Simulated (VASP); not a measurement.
Here is a VASP 6.6.1 calculation.

The input INCAR:

```
SYSTEM = Si
PREC = Accurate ; ENCUT = 500
EDIFF = 1E-7 ; ISMEAR = -1
SIGMA = 0.05 ; LREAL = .FALSE.
LASPH = .TRUE. ; NELM = 120
ALGO = Normal ; ISIF = 3
LWAVE = .FALSE. ; LCHARG = .FALSE.
GGA = CA ; IBRION = 2
NSW = 80 ; EDIFFG = -0.03
GGA_COMPAT = .FALSE. ; NELMIN = 4
```

KPOINTS

```
regular mesh
0
G
  11 11 11
  0 0 0
```

File POSCAR:

```
Si
1.0
   -1.5650000000      1.5650000000      1.5650000000
    1.5650000000     -1.5650000000      1.5650000000
    1.5650000000      1.5650000000     -1.5650000000
Si
1
Direct
    0.0000000000      0.0000000000      0.0000000000
```

Potentials or basis: VASP PAW LDA potentials, release 64 (Si).

The run is started by

```console
$ cat potpaw_LDA.64/Si/POTCAR > POTCAR
$ mpirun -np 1 vasp_std > vasp.out
```

Problem. Predict the relaxed cell.

Solution. a = 2.635 Å, b = 2.635 Å, c = 2.635 Å, α = 109.47°, β = 109.47°, γ = 109.47°.

Problem. Predict the space group after relaxing (to 0.1 Å).

Solution. Im-3m (No. 229).

Problem. Predict the relaxed volume.

Solution. 14.09 Å³/atom.

Problem. Estimate the band gap on the k mesh.

Solution. Zero (bands 2 and 3 overlap by 15.74 eV).

Final structure:
```
Si
1.0
    -1.52152    1.52152    1.52152
     1.52152   -1.52152    1.52152
     1.52152    1.52152   -1.52152
Si
1
Direct
  0.00000 0.00000 0.00000
```

Run time: the LDA cell relaxation behind this took 10 s (wall time) on one MPI rank of AMD EPYC 7R43 (Zen 3). The host was shared with other jobs, which can slow a run.
